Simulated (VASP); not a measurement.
# Co in VASP: single point with PBE

Aim: the single point of Co with PBE.

Program: VASP 6.6.1. These are calculated values, not measurements. Logs are shortened: lines on timing, memory, paths and dates and some standing lists are left out, and cuts for length are marked.

**1. The cell of the first run**

The cell holds a slab with vacuum, 6 atoms: a = 2.519 Å, b = 2.519 Å, c = 25.227 Å, α = 90.00°, β = 90.00°, γ = 120.00°.

**2. Single point, PBE, collinear spin, ferromagnetic start**

Contents of INCAR:

```
PREC = Accurate ; ENCUT = 520
EDIFF = 1E-6 ; ISMEAR = -1
SIGMA = 0.05 ; LREAL = False
LASPH = True ; NELM = 200
ALGO = Normal ; ISIF = 2
LWAVE = False ; LCHARG = False
ISPIN = 2 ; MAGMOM = 2 2 2 2 2 2
LORBIT = 11 ; LMAXMIX = 4
GGA = PE ; NBANDS = 40
GGA_COMPAT = False ; NELMDL = -8
```

Contents of KPOINTS:

```
regular mesh
0
Gamma
  12 12 1
```

Contents of POSCAR:

```
Co
1.0
    2.5190008694      0.0000000000      0.0000000000
   -1.2595004347      2.1815187451      0.0000000000
    0.0000000000      0.0000000000     25.2275000000
Co
6
Direct
    0.6666666667      0.3333333333      0.3032728759
    0.3333333333      0.6666666667      0.3799907931
    0.6666666667      0.3333333333      0.4608664010
    0.3333333333      0.6666666667      0.5391335990
    0.6666666667      0.3333333333      0.6200092069
    0.3333333333      0.6666666667      0.6967271241
```

Potentials or basis: VASP PAW PBE potentials, release 64 (Co).

Launch:

```console
$ cat potpaw_PBE.64/Co/POTCAR > POTCAR
$ mpirun -np 1 vasp_std > vasp.out
```

OUTCAR:

```text
PREC = Accurate
   ENCUT = 520
   EDIFF = 1E-6
   ISMEAR = -1
   LREAL = False
   LASPH = True
   NELM = 200
   ISIF = 2
   ISPIN = 2
   LORBIT = 11
   GGA = PE
   NELMDL = -8

 ion  position               nearest neighbor table
   1  0.667  0.333  0.303-   2 2.42   2 2.42   2 2.42
   2  0.333  0.667  0.380-   1 2.42   1 2.42   1 2.42   3 2.51   3 2.51   3 2.51
   3  0.667  0.333  0.461-   4 2.45   4 2.45   4 2.45   2 2.51   2 2.51   2 2.51
   4  0.333  0.667  0.539-   3 2.45   3 2.45   3 2.45   5 2.51   5 2.51   5 2.51
   5  0.667  0.333  0.620-   6 2.42   6 2.42   6 2.42   4 2.51   4 2.51   4 2.51
   6  0.333  0.667  0.697-   5 2.42   5 2.42   5 2.42

  LATTYP: Found a hexagonal cell.
 ALAT       =     2.5190008694
 C/A-ratio  =    10.0148834034

  Lattice vectors:

 A1 = (   2.5190008694,   0.0000000000,   0.0000000000)
 A2 = (  -1.2595004347,   2.1815187451,   0.0000000000)
 A3 = (   0.0000000000,   0.0000000000,  25.2275000000)

Analysis of symmetry for initial positions (statically):
=====================================================================
 Subroutine PRICEL returns:
 Original cell was already a primitive cell.

 Routine SETGRP: Setting up the symmetry group for a
 hexagonal supercell.

 Subroutine GETGRP returns: Found 12 space group operations
 (whereof 12 operations were pure point group operations)
 out of a pool of 24 trial point group operations.

The static configuration has the point symmetry D_3d.

Analysis of symmetry for dynamics (positions and initial velocities):
=====================================================================
 Subroutine PRICEL returns:
 Original cell was already a primitive cell.

 Routine SETGRP: Setting up the symmetry group for a
 hexagonal supercell.

 Subroutine GETGRP returns: Found 12 space group operations
 (whereof 12 operations were pure point group operations)
 out of a pool of 24 trial point group operations.

The dynamic configuration has the point symmetry D_3d.

Analysis of structural, dynamic, and magnetic symmetry:
=====================================================================
 Subroutine PRICEL returns:
 Original cell was already a primitive cell.

 Routine SETGRP: Setting up the symmetry group for a
 hexagonal supercell.

 Subroutine GETGRP returns: Found 12 space group operations
 (whereof 12 operations were pure point group operations)
 out of a pool of 24 trial point group operations.

The overall configuration has the point symmetry D_3d.

 Subroutine INISYM returns: Found 12 space group operations
 (whereof 12 operations are pure point group operations),
 and found     1 'primitive' translations

----------------------------------------------------------------------------------------

                                     Primitive cell

  volume of cell :     138.6314

  direct lattice vectors                    reciprocal lattice vectors
     2.519000869  0.000000000  0.000000000     0.396982793  0.229198122  0.000000000
    -1.259500435  2.181518745  0.000000000     0.000000000  0.458396244  0.000000000
     0.000000000  0.000000000 25.227500000     0.000000000  0.000000000  0.039639283

  length of vectors
     2.519000869  2.519000869 25.227500000     0.458396244  0.458396244  0.039639283

  position of ions in fractional coordinates (direct lattice)
     0.666666667  0.333333333  0.303272876
     0.333333333  0.666666667  0.379990793
     0.666666667  0.333333333  0.460866401
     0.333333333  0.666666667  0.539133599
     0.666666667  0.333333333  0.620009207
     0.333333333  0.666666667  0.696727124

  ion indices of the primitive-cell ions
   primitive index   ion index
                 1           1
                 2           2
                 3           3
                 4           4
                 5           5
                 6           6

----------------------------------------------------------------------------------------

 KPOINTS: regular mesh

[... 25 lines left out ...]
  0.083333 -0.000000  0.000000      6.000000
  0.166667  0.000000  0.000000      6.000000
  0.250000  0.000000  0.000000      6.000000
  0.333333 -0.000000  0.000000      6.000000
  0.416667  0.000000  0.000000      6.000000
[... 11 lines left out ...]
  0.333333  0.250000  0.000000     12.000000
  0.333333  0.333333  0.000000      2.000000
   k-points           NKPTS =     19   k-points in BZ     NKDIM =     19   number of bands    NBANDS=     40
   number of dos      NEDOS =    301   number of ions     NIONS =      6
   total plane-waves  NPLWV =  76800
   dimension x,y,z NGX =    20 NGY =   20 NGZ =  192
   dimension x,y,z NGXF=    40 NGYF=   40 NGZF=  384
   ions per type =               6
   NGX,Y,Z   is equivalent  to a cutoff of  13.20, 13.20, 12.65 a.u.
   NGXF,Y,Z  is equivalent  to a cutoff of  26.40, 26.40, 25.31 a.u.
 SYSTEM =  unknown system
   PREC   = accura    normal or accurate (medium, high low for compatibility)
   ISTART =      0    job   : 0-new  1-cont  2-samecut
   ICHARG =      2    charge: 1-file 2-atom 10-const
   ISPIN  =      2    spin polarized calculation?
   LNONCOLLINEAR =      F non collinear calculations
   LSORBIT =      F    spin-orbit coupling
   LASPH  =      T    aspherical Exc in radial PAW
   ENCUT  =  520.0 eV  38.22 Ry    6.18 a.u.   4.68  4.68 46.91*2*pi/ulx,y,z
   NELM   =    200;   NELMIN=  2; NELMDL= -8     # of ELM steps
   EDIFF  = 0.1E-05   stopping-criterion for ELM
   LREAL  =      F    real-space projection
   EDIFFG = 0.1E-04   stopping-criterion for IOM
   NSW    =      0    number of steps for IOM
   IBRION =     -1    ionic relax: 0-MD 1-quasi-New 2-CG
   NFREE  =      0    steps in history (QN), initial steepest desc. (CG)
   ISIF   =      2    stress and relaxation
   ISYM   =      2    0-nonsym 1-usesym 2-fastsym
   POTIM  = 0.5000    time-step for ionic-motion
   TEBEG  =    0.0;   TEEND  =   0.0 temperature during run
   PSTRESS=    0.0 pullay stress
   NELECT =      54.0000    total number of electrons
   NUPDOWN=      -1.0000    fix difference up-down
   EMIN   =  10.00;   EMAX   =-10.00  energy-range for DOS
   EFERMI =   0.00;   METHOD = LEGACY
   ISMEAR =    -1;   SIGMA  =   0.05  broadening in eV -4-tet -1-fermi 0-gaus
   EFERMI_NEDOS =   21; number of points for ismear=-14 and -15
   IALGO  =     38    algorithm
   IMIX   =      4    mixing-type and parameters
     AMIX     =   0.40;   BMIX     =  1.00
     AMIX_MAG =   1.60;   BMIX_MAG =  1.00
  volume/ion in A,a.u.               =      23.11       155.92
  Fermi-wavevector in a.u.,A,eV,Ry     =   1.195599  2.259355 19.448947  1.429457
  Thomas-Fermi vector in A             =   2.331561
   LORBIT       =     11    0 simple, 1 ext, 2 COOP (PROOUT), +10 PAW based schemes
   GGA     = PE    functional components
   LHFCALC =     F    Hartree Fock is set to
   AEXX    =    0.0000 exact exchange contribution
   IVDW    =     0    specifies the selected vdW correction
   LEPSILON=     F    determine dielectric tensor
   LRPA    =     F    only Hartree local field effects (RPA)
 spin polarized calculation
  energy-cutoff  :      520.00
  volume of cell :      138.63
 maximum number of plane-waves:      3765
 NGX is ok and might be reduce to    20

 number of electron      53.9999986 magnetization      10.0359892

 Free energy of the ion-electron system (eV)
  ---------------------------------------------------
  ext. energy  EPLUGINS =         0.00000000
  ---------------------------------------------------
  free energy    TOTEN  =       -40.75729299 eV

  energy without entropy =      -40.71262704  energy(sigma->0) =      -40.73496001

 E-fermi :   2.3427     XC(G=0):  -7.0990

 val. band max:        2.3300781879   @ k =   0.0833   0.0833   0.0000
 cond. band min:       2.3625051210   @ k =   0.2500   0.0000   0.0000
 fundamental gap:      0.0324269331
 Fermi energy:         2.3426712409

 spin component 1

 k-point     1 :       0.0000    0.0000    0.0000
  band No.  band energies     occupation
      1      -6.2866      1.00000
      2      -5.6454      1.00000
      3      -4.6277      1.00000
      4      -3.4768      1.00000
      5      -2.8977      1.00000
      6      -2.7574      1.00000
[... 787 lines left out ...]
     38       8.2273      0.00000
     39       8.6716      0.00000
 Fermi energy:         2.3426712409

 spin component 2

 k-point     1 :       0.0000    0.0000    0.0000
  band No.  band energies     occupation
      1      -6.2891      1.00000
      2      -5.6345      1.00000
      3      -4.5842      1.00000
      4      -3.2546      1.00000
      5      -2.2662      1.00000
      6      -1.8469      1.00000
[... 787 lines left out ...]
     38       8.8372      0.00000
     39       9.3903      0.00000
 [bands above 39 left out]

------------------------ aborting loop because EDIFF is reached ----------------------------------------

  FORCE on cell =-STRESS in cart. coord.  units (eV):
  Direction    XX          YY          ZZ          XY          YZ          ZX
  --------------------------------------------------------------------------------------
  -------------------------------------------------------------------------------------
  Total       -3.0083939     -3.0083939     -0.2639434      0.0000000      0.0000000     -0.0000000
  in kB      -34.7683270    -34.7683270     -3.0504219      0.0000000      0.0000000     -0.0000000
  external PRESSURE =     -24.1956919 kB  Pullay stress =       0.0000000 kB

 VOLUME and BASIS-vectors are now :
 -----------------------------------------------------------------------------
  energy-cutoff  :      520.00
  volume of cell :      138.63
      direct lattice vectors                 reciprocal lattice vectors
     2.519000869  0.000000000  0.000000000     0.396982793  0.229198122  0.000000000
    -1.259500435  2.181518745  0.000000000     0.000000000  0.458396244  0.000000000
     0.000000000  0.000000000 25.227500000     0.000000000  0.000000000  0.039639283

 POSITION                                       TOTAL-FORCE (eV/Angst)
 -----------------------------------------------------------------------------------
      1.25950      0.72717      7.65082         0.000000     -0.000000      0.025328
     -0.00000      1.45435      9.58622         0.000000      0.000000      0.000249
      1.25950      0.72717     11.62651        -0.000000      0.000000     -0.002291
     -0.00000      1.45435     13.60099         0.000000     -0.000000      0.002291
      1.25950      0.72717     15.64128        -0.000000     -0.000000     -0.000249
     -0.00000      1.45435     17.57668        -0.000000      0.000000     -0.025328
 -----------------------------------------------------------------------------------
    total drift:                                0.000000     -0.000000      0.000000

  FREE ENERGIE OF THE ION-ELECTRON SYSTEM (eV)
  ---------------------------------------------------
  free  energy   TOTEN  =       -40.7572929866 eV

  energy  without entropy=      -40.7126270369  energy(sigma->0) =      -40.73496001

 total charge

# of ion       s       p       d       tot
------------------------------------------
    1        0.479   0.398   7.239   8.116
    2        0.484   0.516   7.258   8.259
    3        0.482   0.508   7.254   8.243
    4        0.482   0.508   7.254   8.243
    5        0.484   0.516   7.258   8.259
    6        0.479   0.398   7.239   8.116
--------------------------------------------------
tot          2.890   2.845  43.501  49.236

 magnetization (x)

# of ion       s       p       d       tot
------------------------------------------
    1       -0.012  -0.041   1.794   1.741
    2       -0.014  -0.053   1.756   1.688
    3       -0.014  -0.054   1.720   1.652
    4       -0.014  -0.054   1.720   1.652
    5       -0.014  -0.053   1.756   1.688
    6       -0.012  -0.041   1.794   1.741
--------------------------------------------------
tot         -0.081  -0.296  10.540  10.164
```

Run time: 11 min. Hardware: 1 thread of Oxide Virtual Turin-like, shared host; peak memory 0.35 GiB.

What came out:

- Free energy: -40.7573 eV
- Largest force: 0.025 eV/Å
- Band gap on the k mesh: zero (filled and empty bands overlap)
- Net moment: 10.04 μB per cell
- Site moments: Co +1.74, +1.69, +1.65 (each value once) μB
- Valence electrons inside the program's atomic spheres: Co 8.12, 8.26, 8.24 (each value once)

Forces in eV/Å, atoms in the order of the input:
```
Co   0.000  0.000  0.025
Co   0.000  0.000  0.000
Co   0.000  0.000 -0.002
Co   0.000  0.000  0.002
Co   0.000  0.000  0.000
Co   0.000  0.000 -0.025
```

Caveat: there is no dipole correction, which matters where the two faces differ.

The gap in the log of VASP goes by the Fermi energy; the results here count the filled bands.